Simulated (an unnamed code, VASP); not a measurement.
## BeTe: VASP beside the unnamed code

Contents of INCAR:

```
SYSTEM = BeTe
  PREC = Accurate
  ENCUT = 600
  EDIFF = 1E-7
  ISMEAR = 0
  SIGMA = 0.1
  LREAL = .False.
  LASPH = .True.
  NELM = 60
  ALGO = Normal
  ISIF = 3
  LWAVE = .False.
  LCHARG = .False.
  GGA = PE
  IBRION = 2
  NSW = 90
  EDIFFG = -0.04
```

Contents of KPOINTS:

```
Automatic mesh
0
Gamma
  4 4 4
  0 0 0
```

Contents of POSCAR:

```
BeTe
1.0
   -3.7606199500      3.7606199500      3.7606199500
    3.7606199500     -3.7606199500      3.7606199500
    3.7606199500      3.7606199500     -3.7606199500
Be Te
6 6
Direct
    0.1250000000      0.7500000000      0.8750000000
    0.6250000000      0.3750000000      0.2500000000
    0.7500000000      0.8750000000      0.1250000000
    0.8750000000      0.1250000000      0.7500000000
    0.3750000000      0.2500000000      0.6250000000
    0.2500000000      0.6250000000      0.3750000000
    0.7500000000      0.3750000000      0.6250000000
    0.1250000000      0.8750000000      0.2500000000
    0.2500000000      0.1250000000      0.8750000000
    0.3750000000      0.6250000000      0.7500000000
    0.8750000000      0.2500000000      0.1250000000
    0.6250000000      0.7500000000      0.3750000000
```

Input for the unnamed code:

```yaml
crystal:
  lattice:
    - [-3.76061995, 3.76061995, 3.76061995]
    - [3.76061995, -3.76061995, 3.76061995]
    - [3.76061995, 3.76061995, -3.76061995]
  atoms:
    - { symbol: Be, position: [0.125, 0.75, 0.875] }
    - { symbol: Be, position: [0.625, 0.375, 0.25] }
    - { symbol: Be, position: [0.75, 0.875, 0.125] }
    - { symbol: Be, position: [0.875, 0.125, 0.75] }
    - { symbol: Be, position: [0.375, 0.25, 0.625] }
    - { symbol: Be, position: [0.25, 0.625, 0.375] }
    - { symbol: Te, position: [0.75, 0.375, 0.625] }
    - { symbol: Te, position: [0.125, 0.875, 0.25] }
    - { symbol: Te, position: [0.25, 0.125, 0.875] }
    - { symbol: Te, position: [0.375, 0.625, 0.75] }
    - { symbol: Te, position: [0.875, 0.25, 0.125] }
    - { symbol: Te, position: [0.625, 0.75, 0.375] }
basis:
  ecutwfc: 420
kpoints:
  mp_grid: { grid: [4, 4, 4] }
hamiltonian:
  xc: pbe
scf:
  occupations: { method: gaussian, width: 0.1 }
  lower_state_search: "off"
output:
  forces: true
  stress: true
  eigenvalues: true
relax:
  adjacent_minimum: "off"
  f_tol: 0.04
  max_steps: 70
  cell: { stress_tol: 0.4 }
```

Alike in both runs: task relaxation of cell and atoms; functional PBE; k mesh 4 × 4 × 4; occupations gaussian, width 0.1 eV; no spin polarisation.

```csv
,VASP,unnamed code
version,VASP 6.6.1,unnamed code
potentials or method,"VASP PAW PBE potentials, release 64 (Be, Te), cutoff 600 eV","scalar-relativistic, plane waves, PAW"
valence electrons in the cell,48,108
```

VASP gave:

```
gap on the k mesh at the Fermi level, each at its own relaxed structure (eV) : 1.69
relaxed volume (Å³/atom)                                                     : 22.35
relaxed length of the cell vector where the two differ most in proportion (Å)              : 7.037
```

Q: Estimate the unnamed code's values.

A: gap on the k mesh at the Fermi level, each at its own relaxed structure (eV): 1.70; relaxed volume (Å³/atom): 22.38; relaxed length of the cell vector where the two differ most in proportion (Å): 7.040.

VASP's potentials hold 48 valence electrons a cell and the unnamed code's 108, so a difference there can come from the potentials and not from the codes.

Neither program's run includes spin-orbit coupling. Noted on VASP's run: the volume moved by over 15 %.

Time and hardware:

- unnamed code: 59 s of wall time on 1 thread of an Arm Neoverse V1, started by `dft run input.yaml --threads 1 --pin off --max-ram 2560MiB --backend cpu --events-out ev --progress --plain --runs-dir out`.

Each time is that of a single run on a shared host, so it is rough. The unnamed code's time covers its whole relaxation, of 5 steps. The unnamed code was a development build. These times show the scale of the cost.
